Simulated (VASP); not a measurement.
The system is TiTe.

```
Ti Te
1.0
     0.00000    3.05007    3.05007
     3.05007    0.00000    3.05007
     3.05007    3.05007    0.00000
Ti Te
1 1
Direct
  0.50000 0.50000 0.50000
  0.00000 0.00000 0.00000
```

Base run:

```yaml
Program: VASP 6.6.1
Functional: r2SCAN
Potentials_or_basis: VASP PAW PBE potentials, release 64 (Ti_sv, Te)
Cutoff: 550 eV
k_mesh: 8 × 8 × 8
Occupations: fermi-dirac, width 0.05 eV
Spin: no spin polarisation
Hubbard_terms: Ti d U = 1.0 eV
```

Its results: band gap on the k mesh zero (bands 9 and 10 overlap by 0.78 eV); pressure -10.9 GPa.

The run is repeated on the same cell with these changes: hubbard terms from Ti d U = 1.0 eV to Ti d U = 3.0 eV. What comes out?

Band gap on the k mesh zero (bands 9 and 10 overlap by 0.81 eV); pressure -9.9 GPa.

Caveats: the cell stands under tension; the PAW data sets were made with another functional, which shifts forces and pressure a little; spin-orbit coupling is left out, which moves the levels of the heavy elements; U without spin polarisation on a metal has little footing; the U is typed as a test and isn't derived for this compound.

Run times: of two timed runs behind this (r2SCAN+U single point; inputs of 2 atoms), the shorter needed 69 s of wall time and the longer 2.7 min, on one MPI rank of Intel Xeon 8481C. Launch command: `mpirun -np 1 vasp_std > vasp.out`. The hosts were shared with other jobs, which can slow a run.
